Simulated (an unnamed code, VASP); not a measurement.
One calculation of SnO, two programs

```
CELL_PARAMETERS angstrom
3.82056 -0.00001 0.00000
0.00001 3.82056 0.00000
0.00000 0.00000 22.22811
ATOMIC_POSITIONS crystal
Sn 0.75000 0.25000 0.20245
Sn 0.25000 0.75000 0.30880
Sn 0.62500 0.12500 0.50000
Sn 0.12500 0.62500 0.60635
O 0.25000 0.25000 0.25562
O 0.75000 0.75000 0.25562
O 0.12500 0.12500 0.55318
O 0.62500 0.62500 0.55318
```

Alike in both runs: task single point; functional PBE; dispersion D3(BJ); k mesh 7 × 7 × 1; occupations gaussian, width 0.05 eV; no spin polarisation.

```csv
,VASP,unnamed code
version,VASP 6.6.1,unnamed code
potentials or method,"VASP PAW PBE potentials, release 64 (Sn_d, O_h)","scalar-relativistic, plane waves, PAW"
plane-wave cutoff (eV),1000,420
valence electrons in the cell,80,80
```

|  | VASP | unnamed code | unnamed code less VASP |
| --- | --- | --- | --- |
| gap on the k mesh at the Fermi level (eV) | 2.58 | 2.62 | +0.040 |
| least direct gap on the mesh (eV) | 2.59 | 2.63 | +0.038 |
| rms of the force components (eV/Å) | 0.048 | 0.024 | -0.0246 |

Cost of the runs:

- unnamed code: 21 s of wall time on 1 thread of an AMD EPYC 7R43 (Zen 3), started by `dft run input.yaml --threads 1 --pin off --max-ram 3072MiB --backend cpu --events-out ev --progress --plain --runs-dir out`.

Each run was timed once on a host shared with other jobs, which can slow it. A time includes anything else that the run computed. The unnamed code was a development build.
